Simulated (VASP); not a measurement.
Set up this calculation in VASP 6.6.1, as the native input.

| Item | Value |
| --- | --- |
| Task | single point |
| Functional | PBE |
| Potentials or basis | VASP PAW PBE potentials, release 64 (Zr_sv, C) |
| Cutoff | 600 eV |
| k mesh | 16 × 16 × 16 |
| Occupations | gaussian, width 0.1 eV |
| Spin | no spin polarisation |
| Dipole correction | no |
| Further INCAR settings | ALGO = Normal; EDIFF = 1e-06; NBANDS = 15 |

The structure of ZrC lies in POSCAR:

```
ZrC
1.0
    0.0000000000      2.3543533602      2.3543533602
    2.3543533602      0.0000000000      2.3543533602
    2.3543533602      2.3543533602      0.0000000000
Zr C
1 1
Direct
    0.5000000000      0.5000000000      0.5000000000
    0.0000000000      0.0000000000      0.0000000000
```

One way to write it, as run:

INCAR

```
PREC = Accurate
ENCUT = 600
EDIFF = 1E-6
ISMEAR = 0
SIGMA = 0.1
LREAL = F
LASPH = T
NELM = 120
ALGO = Normal
ISIF = 2
LWAVE = F
LCHARG = F
GGA = PE
NBANDS = 15
GGA_COMPAT = F
```

KPOINTS

```
regular mesh
0
Gamma
  16 16 16
```

Potentials or basis: VASP PAW PBE potentials, release 64 (Zr_sv, C).

Command:

```sh
$ cat potpaw_PBE.64/Zr_sv/POTCAR potpaw_PBE.64/C/POTCAR > POTCAR
$ mpirun -np 1 vasp_std > vasp.out
```

It gave:

| Quantity | Value |
| --- | --- |
| Pressure | 0.2 GPa |
| Band gap on the k mesh | zero (bands 8 and 9 overlap by 1.30 eV) |

It took 89 s on 1 thread of Intel(R) Xeon(R) Processor (Emerald Rapids) (shared host), peak memory 0.21 GiB.
